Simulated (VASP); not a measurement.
Write the native input for VASP 6.6.1 that does the following.

* Task: single point
* Functional: PBE
* Potentials or basis: VASP PAW PBE potentials, release 64 (Hf_pv, Te, Mo_sv)
* Cutoff: 500 eV
* k mesh: 4 × 4 × 2
* Occupations: gaussian, width 0.2 eV
* Spin: no spin polarisation
* Dipole correction: no
* Further INCAR settings: ALGO = Normal; EDIFF = 1e-06; NBANDS = 36

The structure of HfTe5Mo lies in POSCAR:

```
HfTe5Mo
1.0
    4.6195204724      0.0000000000      0.0000000000
    0.0000000000      4.6195204724      0.0000000000
    0.0000000000      0.0000000000      8.3281073445
Hf Te Mo
1 5 1
Direct
    0.0000000000      0.0000000000      0.0000000000
    0.5000000000      0.5000000000      0.0000000000
    0.0000000000      0.5000000000      0.3008573597
    0.0000000000      0.5000000000      0.6991426403
    0.5000000000      0.0000000000      0.6991426403
    0.5000000000      0.0000000000      0.3008573597
    0.5000000000      0.5000000000      0.5000000000
```

The cell was generated, and may not be a known phase.

One way to write it, as run:

INCAR

```
SYSTEM = HfTe5Mo
ALGO = Normal ; EDIFF = 1E-6
ENCUT = 500 ; GGA = PE
GGA_COMPAT = .False. ; ISIF = 2
ISMEAR = 0 ; LASPH = .True.
LCHARG = .False. ; LREAL = .False.
LWAVE = .False. ; NBANDS = 36
NELM = 120 ; PREC = Accurate
SIGMA = 0.2
```

KPOINTS

```
k-points
0
Gamma
  4 4 2
  0 0 0
```

Potentials or basis: VASP PAW PBE potentials, release 64 (Hf_pv, Te, Mo_sv).

The run is started by

```console
$ cat potpaw_PBE.64/Hf_pv/POTCAR potpaw_PBE.64/Te/POTCAR potpaw_PBE.64/Mo_sv/POTCAR > POTCAR
$ mpirun -np 1 vasp_std > vasp.out
```

It gave:

```json
{
  "Pressure": "-0.3 GPa",
  "Largest force": "0.052 eV/Å",
  "Band gap on the k mesh": "zero (bands 27 and 28 overlap by 0.70 eV)"
}
```

Caveat: the k points lie up to 0.38 Å⁻¹ apart, too coarse for converged energies and pressures of a metal; spin-orbit coupling is left out, which moves the levels of the heavy elements.

Wall time 110 s on 1 thread of AMD EPYC 7R43 64-Core Processor (Zen 3), on a shared host, peak memory 0.28 GiB.
